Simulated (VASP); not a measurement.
# GaCo (Pm-3m) in VASP: a series of runs

Runs on GaCo. Level: r2SCAN+U. Tasks: single point.

Everything below comes from runs of VASP 6.6.1. Logs are shortened: lines on timing, memory, paths and dates and some standing lists are left out, and cuts for length are marked.

### Step 1. The cell of the first run

Symmetry: Pm-3m, No. 221, cubic system. Conventional cell: a = 2.859 Å, b = 2.859 Å, c = 2.859 Å, α = 90.00°, β = 90.00°, γ = 90.00°. Ga (site symmetry m-3m) has 8 Co at 2.48 Å and 6 Ga at 2.86 Å within 3.3 Å. Within 3.3 Å of Co (site symmetry m-3m) lie 8 Ga at 2.48 Å and 6 Co at 2.86 Å.

### Step 2. Single point, r2SCAN+U, collinear spin, ferromagnetic start

File POSCAR:

```
GaCo
1.0
    2.8586839818      0.0000000000      0.0000000000
    0.0000000000      2.8586839818      0.0000000000
    0.0000000000      0.0000000000      2.8586839818
Ga Co
1 1
Direct
    0.5000000000      0.5000000000      0.5000000000
    0.0000000000      0.0000000000      0.0000000000
```

File INCAR.step1:

```
SYSTEM = GaCo
  PREC = Accurate
  ENCUT = 520
  ISMEAR = -5
  SIGMA = 0.05
  LREAL = .FALSE.
  LASPH = .TRUE.
  NELM = 150
  ISPIN = 2
  MAGMOM = 0 2
  LMAXMIX = 4
  LDAU = .TRUE.
  LDAUTYPE = 2
  LDAUL = -1 2
  LDAUU = 0 6.2
  LDAUJ = 0 0
  NBANDS = 22
  GGA = PE
  ALGO = Normal
  EDIFF = 1E-4
  LWAVE = .TRUE.
  LCHARG = .FALSE.
```

File INCAR.step2:

```
SYSTEM = GaCo
  PREC = Accurate
  ENCUT = 520
  EDIFF = 1E-6
  ISMEAR = -5
  SIGMA = 0.05
  LREAL = .FALSE.
  LASPH = .TRUE.
  NELM = 150
  ALGO = Normal
  ISIF = 2
  LWAVE = .FALSE.
  LCHARG = .TRUE.
  ISPIN = 2
  MAGMOM = 0 2
  LORBIT = 11
  LMAXMIX = 4
  LDAU = .TRUE.
  LDAUTYPE = 2
  LDAUL = -1 2
  LDAUU = 0 6.2
  LDAUJ = 0 0
  LDAUPRINT = 1
  METAGGA = R2SCAN
  LMIXTAU = .TRUE.
  LELF = .TRUE.
  LVHAR = .TRUE.
  NBANDS = 22
  ISTART = 1
```

File KPOINTS:

```
regular mesh
0
G
  9 9 9
  0 0 0
```

Potentials or basis: VASP PAW PBE potentials, release 64 (Ga_d, Co).

Launch:

```console
> cat potpaw_PBE.64/Ga_d/POTCAR potpaw_PBE.64/Co/POTCAR > POTCAR
> cp INCAR.step1 INCAR
> mpirun -np 1 vasp_std > vasp.out
> cp INCAR.step2 INCAR
> mpirun -np 1 vasp_std > vasp.out
```

OUTCAR:

```text
SYSTEM = GaCo
   PREC = Accurate
   ENCUT = 520
   EDIFF = 1E-6
   ISMEAR = -5
   LREAL = .FALSE.
   LASPH = .TRUE.
   NELM = 150
   ISIF = 2
   ISPIN = 2
   LORBIT = 11
   METAGGA = R2SCAN
   ISTART = 1

 ion  position               nearest neighbor table
   1  0.500  0.500  0.500-   2 2.48   2 2.48   2 2.48   2 2.48   2 2.48   2 2.48   2 2.48   2 2.48

   2  0.000  0.000  0.000-   1 2.48   1 2.48   1 2.48   1 2.48   1 2.48   1 2.48   1 2.48   1 2.48

  LATTYP: Found a simple cubic cell.
 ALAT       =     2.8586839818

  Lattice vectors:

 A1 = (   2.8586839818,   0.0000000000,   0.0000000000)
 A2 = (   0.0000000000,   2.8586839818,   0.0000000000)
 A3 = (   0.0000000000,   0.0000000000,   2.8586839818)

Analysis of symmetry for initial positions (statically):
=====================================================================
 Subroutine PRICEL returns:
 Original cell was already a primitive cell.

 Routine SETGRP: Setting up the symmetry group for a
 simple cubic supercell.

 Subroutine GETGRP returns: Found 48 space group operations
 (whereof 48 operations were pure point group operations)
 out of a pool of 48 trial point group operations.

The static configuration has the point symmetry O_h .

Analysis of symmetry for dynamics (positions and initial velocities):
=====================================================================
 Subroutine PRICEL returns:
 Original cell was already a primitive cell.

 Routine SETGRP: Setting up the symmetry group for a
 simple cubic supercell.

 Subroutine GETGRP returns: Found 48 space group operations
 (whereof 48 operations were pure point group operations)
 out of a pool of 48 trial point group operations.

The dynamic configuration has the point symmetry O_h .

Analysis of structural, dynamic, and magnetic symmetry:
=====================================================================
 Subroutine PRICEL returns:
 Original cell was already a primitive cell.

 Routine SETGRP: Setting up the symmetry group for a
 simple cubic supercell.

 Subroutine GETGRP returns: Found 48 space group operations
 (whereof 48 operations were pure point group operations)
 out of a pool of 48 trial point group operations.

The overall configuration has the point symmetry O_h .

 Subroutine INISYM returns: Found 48 space group operations
 (whereof 48 operations are pure point group operations),
 and found     1 'primitive' translations

----------------------------------------------------------------------------------------

                                     Primitive cell

  volume of cell :      23.3614

  direct lattice vectors                    reciprocal lattice vectors
     2.858683982  0.000000000  0.000000000     0.349811314  0.000000000  0.000000000
     0.000000000  2.858683982  0.000000000     0.000000000  0.349811314  0.000000000
     0.000000000  0.000000000  2.858683982     0.000000000  0.000000000  0.349811314

  length of vectors
     2.858683982  2.858683982  2.858683982     0.349811314  0.349811314  0.349811314

  position of ions in fractional coordinates (direct lattice)
     0.500000000  0.500000000  0.500000000
     0.000000000  0.000000000  0.000000000

  ion indices of the primitive-cell ions
   primitive index   ion index
                 1           1
                 2           2

----------------------------------------------------------------------------------------

 KPOINTS: regular mesh

Automatic generation of k-mesh.
 Grid dimensions read from file:
 generate k-points for:    9    9    9

 Generating k-lattice:

  Cartesian coordinates                     Fractional coordinates (reciprocal lattice)
     0.038867924  0.000000000  0.000000000     0.111111111  0.000000000  0.000000000
     0.000000000  0.038867924  0.000000000     0.000000000  0.111111111  0.000000000
     0.000000000  0.000000000  0.038867924     0.000000000  0.000000000  0.111111111

  Length of vectors
     0.038867924  0.038867924  0.038867924

  Shift w.r.t. Gamma in fractional coordinates (k-lattice)
     0.000000000  0.000000000  0.000000000

 TETIRR: Found    353 inequivalent tetrahedra from     4374

 Subroutine IBZKPT returns following result:
 ===========================================

 Found     35 irreducible k-points:

 Following reciprocal coordinates:
            Coordinates               Weight
  0.000000  0.000000  0.000000      1.000000
  0.111111  0.000000  0.000000      6.000000
  0.222222  0.000000  0.000000      6.000000
  0.333333  0.000000  0.000000      6.000000
  0.444444  0.000000  0.000000      6.000000
  0.111111  0.111111  0.000000     12.000000
[... 16 lines left out ...]
  0.333333  0.333333  0.111111     24.000000
  0.444444  0.333333  0.111111     48.000000
 [... further k-points ...]
   k-points           NKPTS =     35   k-points in BZ     NKDIM =     35   number of bands    NBANDS=     22
   number of dos      NEDOS =    301   number of ions     NIONS =      2
   total plane-waves  NPLWV =  13824
   dimension x,y,z NGX =    24 NGY =   24 NGZ =   24
   dimension x,y,z NGXF=    48 NGYF=   48 NGZF=   48
   ions per type =               1   1
   NGX,Y,Z   is equivalent  to a cutoff of  13.96, 13.96, 13.96 a.u.
   NGXF,Y,Z  is equivalent  to a cutoff of  27.91, 27.91, 27.91 a.u.
 SYSTEM =  GaCo
   PREC   = accura    normal or accurate (medium, high low for compatibility)
   ISTART =      1    job   : 0-new  1-cont  2-samecut
   ICHARG =      0    charge: 1-file 2-atom 10-const
   ISPIN  =      2    spin polarized calculation?
   LNONCOLLINEAR =      F non collinear calculations
   LSORBIT =      F    spin-orbit coupling
   LASPH  =      T    aspherical Exc in radial PAW
   ENCUT  =  520.0 eV  38.22 Ry    6.18 a.u.   5.32  5.32  5.32*2*pi/ulx,y,z
   NELM   =    150;   NELMIN=  2; NELMDL=  0     # of ELM steps
   EDIFF  = 0.1E-05   stopping-criterion for ELM
   LREAL  =      F    real-space projection
   EDIFFG = 0.1E-04   stopping-criterion for IOM
   NSW    =      0    number of steps for IOM
   IBRION =     -1    ionic relax: 0-MD 1-quasi-New 2-CG
   NFREE  =      0    steps in history (QN), initial steepest desc. (CG)
   ISIF   =      2    stress and relaxation
   ISYM   =      2    0-nonsym 1-usesym 2-fastsym
   POTIM  = 0.5000    time-step for ionic-motion
   TEBEG  =    0.0;   TEEND  =   0.0 temperature during run
   PSTRESS=    0.0 pullay stress
   NELECT =      22.0000    total number of electrons
   NUPDOWN=      -1.0000    fix difference up-down
   EMIN   =  10.00;   EMAX   =-10.00  energy-range for DOS
   EFERMI =   0.00;   METHOD = LEGACY
   ISMEAR =    -5;   SIGMA  =   0.05  broadening in eV -4-tet -1-fermi 0-gaus
   EFERMI_NEDOS =   21; number of points for ismear=-14 and -15
   IALGO  =     38    algorithm
   IMIX   =      4    mixing-type and parameters
     AMIX     =   0.40;   BMIX     =  1.00
     AMIX_MAG =   1.60;   BMIX_MAG =  1.00
  volume/ion in A,a.u.               =      11.68        78.83
  Fermi-wavevector in a.u.,A,eV,Ry     =   1.604660  3.032367 35.034081  2.574932
  Thomas-Fermi vector in A             =   2.701129
   LORBIT       =     11    0 simple, 1 ext, 2 COOP (PROOUT), +10 PAW based schemes
 LDA+U is selected, type is set to LDAUTYPE =  2
   angular momentum for each species LDAUL =    -1    2
   U (eV)           for each species LDAUU =   0.0  6.2
   J (eV)           for each species LDAUJ =   0.0  0.0
   METAGGA = R2SCAN    functional components
   LHFCALC =     F    Hartree Fock is set to
   AEXX    =    0.0000 exact exchange contribution
   IVDW    =     0    specifies the selected vdW correction
   LEPSILON=     F    determine dielectric tensor
   LRPA    =     F    only Hartree local field effects (RPA)
 spin polarized calculation
 Fermi weights with tetrahedron method with Bloechl corrections
  energy-cutoff  :      520.00
  volume of cell :       23.36
 maximum number of plane-waves:       647
 NGX is ok and might be reduce to    24

atom =   2  type =  2  l = 2

 onsite density matrix

spin component  1

  0.9275  0.0000 -0.0000  0.0000 -0.0000
  0.0000  0.9275 -0.0000  0.0000 -0.0000
 -0.0000 -0.0000  0.9643 -0.0000  0.0000
  0.0000  0.0000 -0.0000  0.9275  0.0000
 -0.0000 -0.0000  0.0000  0.0000  0.9643

spin component  2

  0.9020  0.0000  0.0000  0.0000  0.0000
  0.0000  0.9020 -0.0000  0.0000 -0.0000
  0.0000 -0.0000  0.0541  0.0000 -0.0000
  0.0000  0.0000  0.0000  0.9020 -0.0000
  0.0000 -0.0000 -0.0000 -0.0000  0.0541

 occupancies and eigenvectors

  o =  0.0541  v =  0.0000  0.0000  0.0000  0.0000  0.0000 -0.0000  0.0000  0.0502 -0.0000  0.9987      0.0000  0.0000  0.0000  0.0000  0.0000  0.0000  0.0000  0.0000  0.0000  0.0000
  o =  0.0541  v =  0.0000  0.0000  0.0000  0.0000  0.0000  0.0000 -0.0000 -0.9987  0.0000  0.0502      0.0000  0.0000  0.0000  0.0000  0.0000  0.0000  0.0000  0.0000  0.0000  0.0000
  o =  0.9020  v =  0.0000  0.0000  0.0000  0.0000  0.0000  0.9995 -0.0024  0.0000 -0.0318  0.0000      0.0000  0.0000  0.0000  0.0000  0.0000  0.0000  0.0000  0.0000  0.0000  0.0000
  o =  0.9020  v =  0.0000  0.0000  0.0000  0.0000  0.0000  0.0266 -0.4837 -0.0000  0.8748  0.0000      0.0000  0.0000  0.0000  0.0000  0.0000  0.0000  0.0000  0.0000  0.0000  0.0000
  o =  0.9020  v =  0.0000  0.0000  0.0000  0.0000  0.0000 -0.0175 -0.8752 -0.0000 -0.4834  0.0000      0.0000  0.0000  0.0000  0.0000  0.0000  0.0000  0.0000  0.0000  0.0000  0.0000
  o =  0.9275  v =  0.0000 -0.4628  0.0000  0.8865 -0.0000  0.0000  0.0000  0.0000  0.0000  0.0000      0.0000  0.0000  0.0000  0.0000  0.0000  0.0000  0.0000  0.0000  0.0000  0.0000
  o =  0.9275  v =  0.0000  0.8865  0.0000  0.4628  0.0000  0.0000  0.0000  0.0000  0.0000  0.0000      0.0000  0.0000  0.0000  0.0000  0.0000  0.0000  0.0000  0.0000  0.0000  0.0000
  o =  0.9275  v =  1.0000  0.0000  0.0000  0.0000  0.0000  0.0000  0.0000  0.0000  0.0000  0.0000      0.0000  0.0000  0.0000  0.0000  0.0000  0.0000  0.0000  0.0000  0.0000  0.0000
  o =  0.9643  v =  0.0000 -0.0000  0.9580 -0.0000  0.2868  0.0000  0.0000  0.0000  0.0000  0.0000      0.0000  0.0000  0.0000  0.0000  0.0000  0.0000  0.0000  0.0000  0.0000  0.0000
  o =  0.9643  v =  0.0000 -0.0000 -0.2868  0.0000  0.9580  0.0000  0.0000  0.0000  0.0000  0.0000      0.0000  0.0000  0.0000  0.0000  0.0000  0.0000  0.0000  0.0000  0.0000  0.0000

 number of electron      22.0000009 magnetization       1.8837488

 Free energy of the ion-electron system (eV)
  ---------------------------------------------------
  ext. energy  EPLUGINS =         0.00000000
  ---------------------------------------------------
  free energy    TOTEN  =       -21.31397250 eV

  energy without entropy =      -21.31397250  energy(sigma->0) =      -21.31397250

 E-fermi :  11.1206     XC(G=0): -14.6056

 val. band max:       11.7101037795   @ k =   0.3333   0.3333   0.3333
 cond. band min:      10.9561553472   @ k =   0.3333   0.3333   0.1111
 fundamental gap:     -0.7539484323
 Fermi energy:        11.1206143591

 spin component 1

 k-point     1 :       0.0000    0.0000    0.0000
  band No.  band energies     occupation
      1      -5.6066      1.00000
      2      -5.6066      1.00000
      3      -5.2027      1.00000
      4      -5.2027      1.00000
      5      -5.2027      1.00000
      6      -2.8617      1.00000
[... 574 lines left out ...]
      6       2.0052      1.00000
[... 14 lines left out ...]
     21      34.2875      0.00000
     22      35.9624      0.00000

 [... further k-points ...]

 spin component 2

 k-point     1 :       0.0000    0.0000    0.0000
  band No.  band energies     occupation
      1      -5.5713      1.00000
      2      -5.5713      1.00000
      3      -5.2025      1.00000
      4      -5.2025      1.00000
      5      -5.2025      1.00000
      6      -2.8454      1.00000
[... 574 lines left out ...]
      6       2.2228      1.00000
[... 14 lines left out ...]
     21      34.8466      0.00000
     22      36.7581      0.00000

 [... further k-points ...]

------------------------ aborting loop because EDIFF is reached ----------------------------------------

  FORCE on cell =-STRESS in cart. coord.  units (eV):
  Direction    XX          YY          ZZ          XY          YZ          ZX
  --------------------------------------------------------------------------------------
  -------------------------------------------------------------------------------------
  Total        3.9962797      3.9962797      3.9962797     -0.0000000      0.0000000     -0.0000000
  in kB      274.0741118    274.0741118    274.0741118     -0.0000000      0.0000000     -0.0000000
  external PRESSURE =     274.0741118 kB  Pullay stress =       0.0000000 kB

 VOLUME and BASIS-vectors are now :
 -----------------------------------------------------------------------------
  energy-cutoff  :      520.00
  volume of cell :       23.36
      direct lattice vectors                 reciprocal lattice vectors
     2.858683982  0.000000000  0.000000000     0.349811314  0.000000000  0.000000000
     0.000000000  2.858683982  0.000000000     0.000000000  0.349811314  0.000000000
     0.000000000  0.000000000  2.858683982     0.000000000  0.000000000  0.349811314

 POSITION                                       TOTAL-FORCE (eV/Angst)
 -----------------------------------------------------------------------------------
      1.42934      1.42934      1.42934         0.000000      0.000000      0.000000
      0.00000      0.00000      0.00000         0.000000      0.000000      0.000000
 -----------------------------------------------------------------------------------
    total drift:                                0.000000      0.000000     -0.000000

  FREE ENERGIE OF THE ION-ELECTRON SYSTEM (eV)
  ---------------------------------------------------
  free  energy   TOTEN  =       -21.3139725019 eV

  energy  without entropy=      -21.3139725019  energy(sigma->0) =      -21.31397250

 total charge

# of ion       s       p       d       tot
------------------------------------------
    1        0.841   0.975  10.050  11.865
    2        0.435   0.564   7.493   8.492
--------------------------------------------------
tot          1.276   1.539  17.543  20.358

 magnetization (x)

# of ion       s       p       d       tot
------------------------------------------
    1       -0.002  -0.029  -0.010  -0.041
    2        0.016   0.021   1.894   1.930
--------------------------------------------------
tot          0.013  -0.008   1.883   1.889
```

Run time: 87 s. Hardware: 1 thread of AMD EPYC 9R45 (Zen 5), shared host; peak memory 0.15 GiB.

Results:

```yaml
Free_energy: -21.3140 eV
Pressure: 27.4 GPa
Net_moment: 1.88 μB per cell
Site_moments: Ga -0.04; Co +1.93 μB
Valence_electrons_inside_the_program's_atomic_spheres: Ga 11.87; Co 8.49
```

Levels at points of the mesh, in eV from the Fermi level:
Spin up:
```tsv
k point	band 8	band 9	band 10	band 11	band 12	band 13	band 14	band 15	band 16	band 17
(0.00, 0.00, 0.00)	-7.94	-5.11	-5.11	-5.11	4.40	4.40	4.40	8.66	8.66	12.28
```
Spin down:
| k point | band 8 | band 9 | band 10 | band 11 | band 12 | band 13 |
| --- | --- | --- | --- | --- | --- | --- |
| (0.00, 0.00, 0.00) | -3.92 | -3.92 | 0.64 | 0.64 | 4.39 | 4.39 |

Eigenvalues of the final occupation matrices:
| site | spin | trace | eigenvalues |
| --- | --- | --- | --- |
| site 2 d | 1 | 4.71 | 0.93 0.93 0.93 0.96 0.96 |
| site 2 d | 2 | 2.81 | 0.05 0.05 0.90 0.90 0.90 |

Caveat: the cell stands under pressure; the PAW data sets were made with another functional, which shifts forces and pressure a little; the U is typed as a test and isn't derived for this compound; tetrahedron occupations give inexact forces and stress in metals.

[end of part 1 of 2]
